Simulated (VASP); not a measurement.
# Zn (Im-3m) in VASP: further runs, part 2 of 2

VASP 6.6.1. Earlier steps stand in the parts before.

### Step 4. Single point, PBEsol

This run uses another cell than the first one, of 14.29 Å³/atom.

File INCAR:

```
ALGO     = Normal         # electronic algorithm
EDIFF    = 1E-6           # SCF threshold, eV
ENCUT    = 500            # plane-wave cutoff, eV
GGA      = PS             # functional
GGA_COMPAT= F            
ISIF     = 2              # what is computed and relaxed
ISMEAR   = 0              # smearing method
LASPH    = T              # aspherical terms in the spheres
LCHARG   = F              # write CHGCAR
LREAL    = F              # projectors in reciprocal space
LWAVE    = F              # write WAVECAR
NBANDS   = 12             # bands
NELM     = 120            # most SCF steps
PREC     = Accurate       # precision mode
SIGMA    = 0.1            # smearing width, eV
```

File KPOINTS:

```
k-points
0
Gamma
  20 20 20
```

File POSCAR:

```
Zn
1.0
   -1.5287305985      1.5287305985      1.5287305985
    1.5287305985     -1.5287305985      1.5287305985
    1.5287305985      1.5287305985     -1.5287305985
Zn
1
Direct
    0.0000000000      0.0000000000      0.0000000000
```

Potentials or basis: VASP PAW PBE potentials, release 64 (Zn).

On the command line:

```sh
$ cat potpaw_PBE.64/Zn/POTCAR > POTCAR
$ mpirun -np 1 vasp_std > vasp.out
```

OUTCAR:

```text
EDIFF = 1E-6
   ENCUT = 500
   GGA = PS
   ISIF = 2
   ISMEAR = 0
   LASPH = T
   LREAL = F
   NELM = 120
   PREC = Accurate

 ion  position               nearest neighbor table
   1  0.000  0.000  0.000-

  LATTYP: Found a body centered cubic cell.
 ALAT       =     3.0574611970

  Lattice vectors:

 A1 = (  -1.5287305985,   1.5287305985,   1.5287305985)
 A2 = (   1.5287305985,  -1.5287305985,   1.5287305985)
 A3 = (   1.5287305985,   1.5287305985,  -1.5287305985)

Analysis of symmetry for initial positions (statically):
[... 537 lines left out ...]

 [... further k-points ...]

------------------------ aborting loop because EDIFF is reached ----------------------------------------

  FORCE on cell =-STRESS in cart. coord.  units (eV):
  Direction    XX          YY          ZZ          XY          YZ          ZX
  --------------------------------------------------------------------------------------
  -------------------------------------------------------------------------------------
  Total        0.0432055      0.0432055      0.0432055      0.0000000     -0.0000000      0.0000000
  in kB        4.8439178      4.8439178      4.8439178      0.0000000     -0.0000000      0.0000000
  external PRESSURE =       4.8439178 kB  Pullay stress =       0.0000000 kB

 VOLUME and BASIS-vectors are now :
 -----------------------------------------------------------------------------
  energy-cutoff  :      500.00
  volume of cell :       14.29
      direct lattice vectors                 reciprocal lattice vectors
    -1.528730598  1.528730598  1.528730598     0.000000000  0.327068746  0.327068746
     1.528730598 -1.528730598  1.528730598     0.327068746  0.000000000  0.327068746
     1.528730598  1.528730598 -1.528730598     0.327068746  0.327068746  0.000000000

 POSITION                                       TOTAL-FORCE (eV/Angst)
 -----------------------------------------------------------------------------------
      0.00000      0.00000      0.00000        -0.000000      0.000000     -0.000000
 -----------------------------------------------------------------------------------
    total drift:                                0.000000     -0.000000      0.000000

  FREE ENERGIE OF THE ION-ELECTRON SYSTEM (eV)
  ---------------------------------------------------
  free  energy   TOTEN  =        -1.4945090914 eV

  energy  without entropy=       -1.4929642369  energy(sigma->0) =       -1.49373666
```

OSZICAR:

```text
N       E                     dE             d eps       ncg     rms          rms(c)
DAV:   1     0.406089129102E+02    0.40609E+02   -0.63935E+03  6364   0.156E+03
DAV:   2    -0.513902209716E+00   -0.41123E+02   -0.38698E+02  6388   0.209E+02
DAV:   3    -0.164681575271E+01   -0.11329E+01   -0.11315E+01  7092   0.349E+01
DAV:   4    -0.164921418707E+01   -0.23984E-02   -0.23984E-02  6784   0.155E+00
DAV:   5    -0.164921575215E+01   -0.15651E-05   -0.15651E-05  6928   0.385E-02    0.337E+00
DAV:   6    -0.150631469306E+01    0.14290E+00   -0.77995E-01  6892   0.180E+01    0.244E+00
DAV:   7    -0.149818841912E+01    0.81263E-02   -0.15024E-02  6740   0.244E+00    0.125E+00
DAV:   8    -0.149452045897E+01    0.36680E-02   -0.12454E-03  7952   0.501E-01    0.290E-02
DAV:   9    -0.149450977165E+01    0.10687E-04   -0.11268E-04  9408   0.175E-01    0.259E-02
DAV:  10    -0.149450909139E+01    0.68025E-06   -0.99178E-06  6516   0.545E-02
   1 F= -.14945091E+01 E0= -.14937367E+01  d E =-.154485E-02
```

stdout:

```text
POSCAR found type information on POSCAR Zn
 POSCAR found :  1 types and       1 ions
 scaLAPACK will be used
 -----------------------------------------------------------------------------
|                                                                             |
|                                                                             |
|     You enforced a specific xc type in the INCAR file but a different       |
|     I HOPE YOU KNOW WHAT YOU ARE DOING!                                     |
|                                                                             |
 -----------------------------------------------------------------------------

 LDA part: xc-table for (Slater+PW92), standard interpolation
 POSCAR, INCAR and KPOINTS ok, starting setup
 FFT: planning ... GRIDC
 FFT: planning ... GRID_SOFT
 FFT: planning ... GRID
 WAVECAR not read
 entering main loop
```

Run time: 30 s. Hardware: 1 thread of Intel Xeon 8481C, shared host; peak memory 0.15 GiB.

Results:

- Free energy: -1.4945 eV
- Pressure: 0.5 GPa
- Band gap on the k mesh: zero (bands 6 and 7 overlap by 5.15 eV)

Levels at points of the mesh, in eV from the Fermi level:
```
           k point  band 4  band 5  band 6  band 7  band 8  band 9
(0.00, 0.00, 0.00)   -8.05   -7.47   -7.47   20.16   20.16   20.16
(0.50, 0.00, 0.00)   -7.44   -7.09   -3.08   -0.95   11.81   13.10
(0.50, 0.50, 0.50)   -7.18   -7.18    4.20    4.20    4.20    8.28
```

Caveat: the PAW data sets were made with another functional, which shifts forces and pressure a little.

### Step 5. Relaxation of cell and atoms, PBEsol

File INCAR:

```
SYSTEM = Zn
PREC = Accurate
ENCUT = 500
EDIFF = 1E-7
ISMEAR = 0
SIGMA = 0.1
LREAL = .False.
LASPH = .True.
NELM = 120
ALGO = Normal
ISIF = 3
LWAVE = .False.
LCHARG = .False.
GGA = PS
IBRION = 2
NSW = 80
EDIFFG = -0.05
GGA_COMPAT = .False.
NELMIN = 4
```

File KPOINTS:

```
regular mesh
0
Gamma
  10 10 10
  0 0 0
```

File POSCAR:

```
Zn
1.0
   -1.3214637150      1.3214637150      1.3214637150
    1.3214637150     -1.3214637150      1.3214637150
    1.3214637150      1.3214637150     -1.3214637150
Zn
1
Direct
    0.0000000000      0.0000000000      0.0000000000
```

On the command line:

```sh
$ cat potpaw_PBE.64/Zn/POTCAR > POTCAR
$ mpirun -np 1 vasp_std > vasp.out
```

Wall time 14 s (1 thread of Intel Xeon 8481C, shared host); peak memory 0.12 GiB.

The run converged. Its results:

| Item | Value |
| --- | --- |
| Free energy | -1.4839 eV |
| Relaxed volume | 14.39 Å³/atom |
| Relaxed cell | a = 2.654 Å, b = 2.654 Å, c = 2.654 Å, α = 109.47°, β = 109.47°, γ = 109.47° |
| Space group after relaxing (to 0.1 Å) | Im-3m (No. 229) |
| Energy gained by relaxing | 1185.5 meV/atom |
| Ionic steps | 3 |
| Pressure after relaxing | -0.5 GPa |
| Band gap on the k mesh | zero (bands 6 and 7 overlap by 5.15 eV) |

Step by step:
| step | energy change (eV) | largest force (eV/Å) | pressure (GPa) | volume (Å³) |
| --- | --- | --- | --- | --- |
| 1 | 0.0000 | 0.0000 | 114.36 | 9.23 |
| 2 | -0.8193 | 0.0000 | -11.28 | 21.13 |
| 3 | -1.1855 | 0.0000 | -0.52 | 14.39 |

Final structure:
```
CELL_PARAMETERS angstrom
-1.53218 1.53218 1.53218
1.53218 -1.53218 1.53218
1.53218 1.53218 -1.53218
ATOMIC_POSITIONS crystal
Zn 0.00000 0.00000 0.00000
```

Levels at points of the mesh, in eV from the Fermi level:
| k point | band 2 | band 3 | band 4 | band 5 | band 6 | band 7 | band 8 | band 9 | band 10 |
| --- | --- | --- | --- | --- | --- | --- | --- | --- | --- |
| (0.00, 0.00, 0.00) | -8.21 | -8.21 | -8.21 | -7.64 | -7.64 | 19.84 | 19.84 | 19.84 | 21.06 |
| (0.50, 0.00, 0.00) | -8.56 | -7.67 | -7.61 | -7.27 | -3.26 | -1.16 | 11.54 | 12.85 | 15.57 |
| (0.50, 0.50, 0.50) | -8.86 | -7.36 | -7.36 | -7.36 | 3.98 | 3.98 | 3.98 | 8.00 | 8.53 |

Caveat: the volume moved by over 15 % at a fixed basis, so the end points are rough; the PAW data sets were made with another functional, which shifts forces and pressure a little.

### Step 6. Summary

```tsv
task	cell	k mesh	gap on the mesh (eV)	pressure (GPa)
single point	a = 2.652 Å, angles 109.5°, 1 atom	10 × 10 × 10	none	0.5
single point	a = 2.648 Å, angles 109.5°, 1 atom	20 × 20 × 20	none	0.5
relaxation of cell and atoms	relaxed from a = 2.289 Å, angles 109.5°, 1 atom	10 × 10 × 10	none	-0.5
```

Alike in all rows: level PBEsol; potentials or basis VASP PAW PBE potentials, release 64 (Zn); no spin polarisation; cutoff (eV) 500; smearing gaussian 0.1 eV.

Caveats: the PAW data sets were made with another functional, which shifts forces and pressure a little; the volume moved by over 15 % at a fixed basis, so the end points are rough (at least some runs).

Absolute energies hang on the potentials; compare differences alone.
